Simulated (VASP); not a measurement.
# Tl2V3PtBr2 (P1) in VASP: single point with r2SCAN

Aim: the single point of Tl2V3PtBr2 with r2SCAN.

Program: VASP 6.6.1. These are calculated values, not measurements. Logs are shortened: lines on timing, memory, paths and dates and some standing lists are left out, and cuts for length are marked.

### Step 1. The cell of the first run

The typed cell holds 8 atoms: a = 5.779 Å, b = 3.971 Å, c = 8.879 Å, α = 89.70°, β = 89.69°, γ = 91.24°.

### Step 2. Single point, r2SCAN

Input file POSCAR:

```
Tl2V3PtBr2
1.0
    5.7783160000     -0.0615190000      0.0157550000
   -0.0435000000      3.9712010000      0.0105490000
    0.0243890000      0.0230940000      8.8794150000
Pt V Tl Br
1 3 2 2
Direct
    0.3216610000      0.2749180000      0.0569600000
    0.9943580000      0.8630240000      0.2350600000
    0.7584340000      0.2510120000      0.0732850000
    0.4899790000      0.7770960000      0.2187520000
    0.3585750000      0.3369140000      0.5103370000
    0.9019040000      0.3168290000      0.8312350000
    0.9348360000      0.8632610000      0.5348900000
    0.4488630000      0.8018350000      0.8162520000
```

Input file INCAR.step1:

```
SYSTEM = Tl2V3PtBr2
PREC = Accurate
ENCUT = 440
ISMEAR = 0
SIGMA = 0.2017
LREAL = .False.
LASPH = .True.
NELM = 120
NBANDS = 54
GGA = PE
ALGO = Normal
EDIFF = 1E-5
LWAVE = .True.
LCHARG = .False.
GGA_COMPAT = .False.
```

Input file INCAR.step2:

```
SYSTEM = Tl2V3PtBr2
PREC = Accurate
ENCUT = 440
EDIFF = 1E-6
ISMEAR = 0
SIGMA = 0.2017
LREAL = .False.
LASPH = .True.
NELM = 120
ALGO = Normal
ISIF = 2
LWAVE = .False.
LCHARG = .False.
METAGGA = R2SCAN
LMIXTAU = .True.
NBANDS = 54
ISTART = 1
GGA_COMPAT = .False.
```

Input file KPOINTS:

```
Automatic mesh
0
Gamma
  3 5 2
  0.5 0 0
```

Potentials or basis: VASP PAW PBE potentials, release 64 (Pt, V_sv, Tl_d, Br).

Run with:

```bash
cat potpaw_PBE.64/Pt/POTCAR potpaw_PBE.64/V_sv/POTCAR potpaw_PBE.64/Tl_d/POTCAR potpaw_PBE.64/Br/POTCAR > POTCAR
cp INCAR.step1 INCAR
mpirun -np 1 vasp_std > vasp.out
cp INCAR.step2 INCAR
mpirun -np 1 vasp_std > vasp.out
```

OUTCAR:

```text
SYSTEM = Tl2V3PtBr2
   PREC = Accurate
   ENCUT = 440
   EDIFF = 1E-6
   ISMEAR = 0
   LREAL = .False.
   LASPH = .True.
   NELM = 120
   ISIF = 2
   METAGGA = R2SCAN
   ISTART = 1

 ion  position               nearest neighbor table
   1  0.322  0.275  0.057-   3 2.53   4 2.64   4 2.64   2 2.93   8 2.95   8 3.06   6 3.16
   2  0.994  0.863  0.235-   3 2.53   7 2.68   4 2.89   1 2.93
   3  0.758  0.251  0.073-   6 2.31   2 2.53   1 2.53   4 2.73
   4  0.490  0.777  0.219-   1 2.64   1 2.64   3 2.73   2 2.89   5 3.20   5 3.51
   5  0.359  0.337  0.510-   7 3.06   4 3.20   7 3.26   8 3.33   4 3.51   6 3.87
   6  0.902  0.317  0.831-   3 2.31   1 3.16   7 3.20   8 3.29   8 3.29   7 3.40   5 3.87
   7  0.935  0.863  0.535-   2 2.68   5 3.06   6 3.20   5 3.26   6 3.40
   8  0.449  0.802  0.816-   1 2.95   1 3.06   6 3.29   6 3.29   5 3.33

  LATTYP: Found a triclinic cell.
 ALAT       =     3.9714532496
 B/A-ratio  =     2.4540355103
 C/A-ratio  =     1.4550504782
 COS(alpha) =     0.0038369221
 COS(beta)  =     0.0215904744
 COS(gamma) =     0.4122540750

  Lattice vectors:

 A1 = (   0.0435000000,  -3.9712010000,  -0.0105490000)
 A2 = (   0.0191110000,  -3.9942950000,  -8.8899640000)
 A3 = (   5.7783160000,  -0.0615190000,   0.0157550000)

Analysis of symmetry for initial positions (statically):
=====================================================================
 Subroutine PRICEL returns:
 Original cell was already a primitive cell.

 Routine SETGRP: Setting up the symmetry group for a
 triclinic supercell.

 Subroutine GETGRP returns: Found  1 space group operations
 (whereof  1 operations were pure point group operations)
 out of a pool of  2 trial point group operations.

The static configuration has the point symmetry C_1 .

Analysis of symmetry for dynamics (positions and initial velocities):
=====================================================================
 Subroutine PRICEL returns:
 Original cell was already a primitive cell.

 Routine SETGRP: Setting up the symmetry group for a
 triclinic supercell.

 Subroutine GETGRP returns: Found  1 space group operations
 (whereof  1 operations were pure point group operations)
 out of a pool of  2 trial point group operations.

The dynamic configuration has the point symmetry C_1 .

 Subroutine INISYM returns: Found  1 space group operations
 (whereof  1 operations are pure point group operations),
 and found     1 'primitive' translations

----------------------------------------------------------------------------------------

                                     Primitive cell

  volume of cell :     203.7279

  direct lattice vectors                    reciprocal lattice vectors
     5.778316000 -0.061519000  0.015755000     0.173082310  0.001897196 -0.000480338
    -0.043500000  3.971201000  0.010549000     0.002683072  0.251844140 -0.000662378
     0.024389000  0.023094000  8.879415000    -0.000310292 -0.000302564  0.112621671

  length of vectors
     5.778664950  3.971453250  8.879478526     0.173093374  0.251859303  0.112622505

  position of ions in fractional coordinates (direct lattice)
     0.321661000  0.274918000  0.056960000
     0.994358000  0.863024000  0.235060000
     0.758434000  0.251012000  0.073285000
     0.489979000  0.777096000  0.218752000
     0.358575000  0.336914000  0.510337000
     0.901904000  0.316829000  0.831235000
     0.934836000  0.863261000  0.534890000
     0.448863000  0.801835000  0.816252000

  ion indices of the primitive-cell ions
   primitive index   ion index
                 1           1
                 2           2
                 3           3
                 4           4
                 5           5
                 6           6
                 7           7
                 8           8

----------------------------------------------------------------------------------------

 KPOINTS: Automatic mesh

Automatic generation of k-mesh.
 Grid dimensions read from file:
 generate k-points for:    3    5    2

 Generating k-lattice:

  Cartesian coordinates                     Fractional coordinates (reciprocal lattice)
     0.057694103  0.000632399 -0.000160113     0.333333333  0.000000000  0.000000000
     0.000536614  0.050368828 -0.000132476     0.000000000  0.200000000  0.000000000
    -0.000155146 -0.000151282  0.056310836     0.000000000  0.000000000  0.500000000

  Length of vectors
     0.057697791  0.050371861  0.056311252

  Shift w.r.t. Gamma in fractional coordinates (k-lattice)
     0.500000000  0.000000000  0.000000000

 Subroutine IBZKPT returns following result:
 ===========================================

 Found     16 irreducible k-points:

 Following reciprocal coordinates:
            Coordinates               Weight
  0.166667  0.000000  0.000000      2.000000
  0.500000  0.000000 -0.000000      1.000000
  0.166667  0.200000 -0.000000      2.000000
  0.500000  0.200000  0.000000      2.000000
 -0.166667  0.200000 -0.000000      2.000000
  0.166667  0.400000 -0.000000      2.000000
[... 8 lines left out ...]
  0.500000  0.400000  0.500000      2.000000
 -0.166667  0.400000  0.500000      2.000000
   k-points           NKPTS =     16   k-points in BZ     NKDIM =     16   number of bands    NBANDS=     54
   number of dos      NEDOS =    301   number of ions     NIONS =      8
   total plane-waves  NPLWV =  71680
   dimension x,y,z NGX =    40 NGY =   28 NGZ =   64
   dimension x,y,z NGXF=    80 NGYF=   56 NGZF=  128
   ions per type =               1   3   2   2
   NGX,Y,Z   is equivalent  to a cutoff of  11.51, 11.72, 11.98 a.u.
   NGXF,Y,Z  is equivalent  to a cutoff of  23.02, 23.44, 23.96 a.u.
 SYSTEM =  Tl2V3PtBr2
   PREC   = accura    normal or accurate (medium, high low for compatibility)
   ISTART =      1    job   : 0-new  1-cont  2-samecut
   ICHARG =      0    charge: 1-file 2-atom 10-const
   ISPIN  =      1    spin polarized calculation?
   LNONCOLLINEAR =      F non collinear calculations
   LSORBIT =      F    spin-orbit coupling
   LASPH  =      T    aspherical Exc in radial PAW
   ENCUT  =  440.0 eV  32.34 Ry    5.69 a.u.   9.88  6.79 15.19*2*pi/ulx,y,z
   NELM   =    120;   NELMIN=  2; NELMDL=  0     # of ELM steps
   EDIFF  = 0.1E-05   stopping-criterion for ELM
   LREAL  =      F    real-space projection
   EDIFFG = 0.1E-04   stopping-criterion for IOM
   NSW    =      0    number of steps for IOM
   IBRION =     -1    ionic relax: 0-MD 1-quasi-New 2-CG
   NFREE  =      0    steps in history (QN), initial steepest desc. (CG)
   ISIF   =      2    stress and relaxation
   ISYM   =      2    0-nonsym 1-usesym 2-fastsym
   POTIM  = 0.5000    time-step for ionic-motion
   TEBEG  =    0.0;   TEEND  =   0.0 temperature during run
   PSTRESS=    0.0 pullay stress
   NELECT =      89.0000    total number of electrons
   NUPDOWN=      -1.0000    fix difference up-down
   EMIN   =  10.00;   EMAX   =-10.00  energy-range for DOS
   EFERMI =   0.00;   METHOD = LEGACY
   ISMEAR =     0;   SIGMA  =   0.20  broadening in eV -4-tet -1-fermi 0-gaus
   EFERMI_NEDOS =   21; number of points for ismear=-14 and -15
   IALGO  =     38    algorithm
   IMIX   =      4    mixing-type and parameters
     AMIX     =   0.40;   BMIX     =  1.00
     AMIX_MAG =   1.60;   BMIX_MAG =  1.00
  volume/ion in A,a.u.               =      25.47       171.85
  Fermi-wavevector in a.u.,A,eV,Ry     =   1.242190  2.347398 20.994275  1.543036
  Thomas-Fermi vector in A             =   2.376555
   LORBIT       =      0    0 simple, 1 ext, 2 COOP (PROOUT), +10 PAW based schemes
   METAGGA = R2SCAN    functional components
   LHFCALC =     F    Hartree Fock is set to
   AEXX    =    0.0000 exact exchange contribution
   IVDW    =     0    specifies the selected vdW correction
   LEPSILON=     F    determine dielectric tensor
   LRPA    =     F    only Hartree local field effects (RPA)
 non-spin polarized calculation
 Gauss-broadening in eV      SIGMA  =   0.20
  energy-cutoff  :      440.00
  volume of cell :      203.73
 maximum number of plane-waves:      4284
   NGX = 19   NGY = 13   NGZ = 31

 number of electron      89.0000010 magnetization

 Free energy of the ion-electron system (eV)
  ---------------------------------------------------
  ext. energy  EPLUGINS =         0.00000000
  ---------------------------------------------------
  free energy    TOTEN  =      -222.75010697 eV

  energy without entropy =     -222.55975798  energy(sigma->0) =     -222.65493248

 E-fermi :   5.0486     XC(G=0): -10.4122

 val. band max:        5.0364105288   @ k =   0.5000   0.4000   0.5000
 cond. band min:       5.0566400717   @ k =   0.1667   0.4000  -0.0000
 fundamental gap:      0.0202295430
 Fermi energy:         5.0486259243

 k-point     1 :       0.1667    0.0000    0.0000
  band No.  band energies     occupation
      1     -62.1869      2.00000
      2     -61.9948      2.00000
      3     -61.7348      2.00000
      4     -35.0873      2.00000
      5     -34.9214      2.00000
      6     -34.8821      2.00000
[... 46 lines left out ...]
     53       6.6389      0.00000
     54       6.8718      0.00000

 k-point     2 :       0.5000    0.0000   -0.0000
  band No.  band energies     occupation
      1     -62.1863      2.00000
      2     -61.9955      2.00000
      3     -61.7347      2.00000
      4     -35.0851      2.00000
      5     -34.9212      2.00000
      6     -34.8795      2.00000
[... 46 lines left out ...]
     53       6.5647      0.00000
     54       6.6599      0.00000
[... 739 lines left out ...]
     53       6.4363      0.00000
     54       6.7681      0.00000

 k-point    16 :      -0.1667    0.4000    0.5000
  band No.  band energies     occupation
      1     -62.1861      2.00000
      2     -61.9938      2.00000
      3     -61.7359      2.00000
      4     -35.0867      2.00000
      5     -34.9340      2.00000
      6     -34.8809      2.00000
[... 46 lines left out ...]
     53       6.6222      0.00000
     54       6.7558      0.00000

------------------------ aborting loop because EDIFF is reached ----------------------------------------

  FORCE on cell =-STRESS in cart. coord.  units (eV):
  Direction    XX          YY          ZZ          XY          YZ          ZX
  --------------------------------------------------------------------------------------
  -------------------------------------------------------------------------------------
  Total       -8.6404611    -13.1569409      0.8425316      0.1643265     -0.7468159     -4.4304770
  in kB      -67.9511735   -103.4701235      6.6259205      1.2923132     -5.8731839    -34.8425975
  external PRESSURE =     -54.9317922 kB  Pullay stress =       0.0000000 kB

 VOLUME and BASIS-vectors are now :
 -----------------------------------------------------------------------------
  energy-cutoff  :      440.00
  volume of cell :      203.73
      direct lattice vectors                 reciprocal lattice vectors
     5.778316000 -0.061519000  0.015755000     0.173082310  0.001897196 -0.000480338
    -0.043500000  3.971201000  0.010549000     0.002683072  0.251844140 -0.000662378
     0.024389000  0.023094000  8.879415000    -0.000310292 -0.000302564  0.112621671

 POSITION                                       TOTAL-FORCE (eV/Angst)
 -----------------------------------------------------------------------------------
      1.84809      1.07328      0.51374        -0.612813      0.313128      2.213016
      5.71391      3.37150      2.11197        -0.952377      0.061645     -1.106879
      4.37334      0.95185      0.66532        -0.911550     -0.707847      5.612741
      2.80278      3.06091      1.95831         0.610675     -0.166190     -1.587033
      2.06975      1.32768      4.54070         0.532331      0.063890     -0.394022
      5.21798      1.22190      7.39843         2.065930      0.539802     -3.848352
      5.37727      3.38303      4.77335        -0.410330     -0.036654     -0.865912
      2.57870      3.17548      7.26337        -0.321864     -0.067775     -0.023558
 -----------------------------------------------------------------------------------
    total drift:                               -0.004364     -0.013428      0.003099

  FREE ENERGIE OF THE ION-ELECTRON SYSTEM (eV)
  ---------------------------------------------------
  free  energy   TOTEN  =      -222.7501069722 eV

  energy  without entropy=     -222.5597579832  energy(sigma->0) =     -222.65493248
```

Run time: 9.2 min. Hardware: 1 thread of Intel Xeon 8481C, shared host; peak memory 0.35 GiB.

What came out:

- Free energy: -222.7501 eV
- Pressure: -5.5 GPa
- Largest force: 5.730 eV/Å
- Band gap on the k mesh: zero (an odd number of electrons rules out a gap without spin polarisation)

Forces on the atoms (eV/Å):
```
Pt  -0.613  0.313  2.213
V   -0.952  0.062 -1.107
V   -0.912 -0.708  5.613
V    0.611 -0.166 -1.587
Tl   0.532  0.064 -0.394
Tl   2.066  0.540 -3.848
Br  -0.410 -0.037 -0.866
Br  -0.322 -0.068 -0.024
```

Stress tensor (GPa, compression positive):
```
 -6.80   0.13  -3.48
  0.13 -10.35  -0.59
 -3.48  -0.59   0.66
```

Levels at points of the mesh, in eV from the Fermi level:
```tsv
k point	band 41	band 42	band 43	band 44	band 45	band 46	band 47	band 48
(0.50, 0.00, 0.00)	-0.94	-0.78	-0.69	-0.46	-0.05	0.07	0.32	0.58
(0.50, 0.00, 0.50)	-1.01	-0.72	-0.56	-0.41	-0.22	0.25	0.39	0.57
```

Caveat: the k points lie up to 0.36 Å⁻¹ apart, too coarse for converged energies and pressures of a metal; the PAW data sets were made with another functional, which shifts forces and pressure a little; spin-orbit coupling is left out, which moves the levels of the heavy elements; the run has no spin polarisation.

The gap in the log of VASP goes by the Fermi energy; the results here count the filled bands.